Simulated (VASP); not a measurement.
ZrH2: single point with PBEsol

ZrH2:

```
Zr H
1.0
     0.00000    2.52596    2.52596
     2.52596    0.00000    2.52596
     2.52596    2.52596    0.00000
Zr H
1 2
Direct
  0.00000 0.00000 0.00000
  0.25000 0.25000 0.25000
  0.75000 0.75000 0.75000
```

```json
{
 "Program": "VASP 6.6.1",
 "Task": "single point",
 "Functional": "PBEsol",
 "Potentials or basis": "VASP PAW PBE potentials, release 64 (Zr_sv, H)",
 "Cutoff": "500 eV",
 "k mesh": "12 × 12 × 12",
 "Occupations": "gaussian, width 0.05 eV",
 "Spin": "no spin polarisation"
}
```

```yaml
Pressure: -17.8 GPa
Band_gap_on_the_k_mesh: zero (bands 7 and 8 overlap by 0.48 eV)
```

Levels at points of the mesh, in eV from the Fermi level:
```
           k point  band 5  band 6  band 7  band 8  band 9  band 10
(0.00, 0.00, 0.00)   -8.97   -1.19   -0.29   -0.29   -0.29     1.85
(0.50, 0.00, 0.00)   -6.76   -4.45   -0.16   -0.16    2.95     2.95
(0.50, 0.50, 0.00)   -5.83   -4.58   -2.88    3.09    3.13     3.13
```

Wall time 25 s on 1 thread of Intel Xeon 8481C, on a shared host, peak memory 0.18 GiB.

Caveat: the cell stands under tension; the PAW data sets were made with another functional, which shifts forces and pressure a little.
